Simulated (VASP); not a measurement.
Write the native input for VASP 6.6.1 that does the following.

- Task: single point
- Functional: PBE
- Potentials or basis: VASP PAW PBE potentials, release 64 (Ga_d, Co)
- Cutoff: 520 eV
- k mesh: 6 × 6 × 4
- Occupations: gaussian, width 0.2 eV
- Spin: no spin polarisation
- Dipole correction: no
- Further INCAR settings: ALGO = Fast; EDIFF = 1e-06; NBANDS = 54

The structure of GaCo lies in POSCAR:

```
GaCo
1.0
   -1.3815469547     -2.6031484754      3.6556442827
   -1.3815469547      2.6031484754      3.6556442827
   -5.5261878188      0.0000000000      0.0000000000
Ga Co
4 4
Direct
    0.7906734076      0.7906734076      0.6046632962
    0.7906734076      0.7906734076      0.1046632962
    0.2093265924      0.2093265924      0.8953367038
    0.2093265924      0.2093265924      0.3953367038
    0.2656157422      0.7343842578      0.7500000000
    0.2656157422      0.7343842578      0.2500000000
    0.7343842578      0.2656157422      0.7500000000
    0.7343842578      0.2656157422      0.2500000000
```

These files were run (other wordings do the same):

INCAR

```
SYSTEM = GaCo
ALGO = Fast ; EDIFF = 1E-6
ENCUT = 520 ; GGA = PE
ISIF = 2 ; ISMEAR = 0
LASPH = .True. ; LCHARG = .False.
LREAL = .False. ; LWAVE = .False.
NBANDS = 54 ; NELM = 100
PREC = Accurate ; SIGMA = 0.2
```

KPOINTS

```
k-points
0
Gamma
  6 6 4
  0 0 0
```

Potentials or basis: VASP PAW PBE potentials, release 64 (Ga_d, Co).

The run is started by

```bash
$ cat potpaw_PBE.64/Ga_d/POTCAR potpaw_PBE.64/Co/POTCAR > POTCAR
$ mpirun -np 1 vasp_std > vasp.out
```

Results of the run:

```json
{
 "Pressure": "0.3 GPa",
 "Largest force": "0.028 eV/Å",
 "Band gap on the k mesh": "zero (bands 44 and 45 overlap by 0.63 eV)"
}
```

Caveat: the run has no spin polarisation.

Wall time 3 min on 1 thread of Intel(R) Xeon(R) 6975P-C (Granite Rapids), with other jobs on the host, peak memory 0.35 GiB.
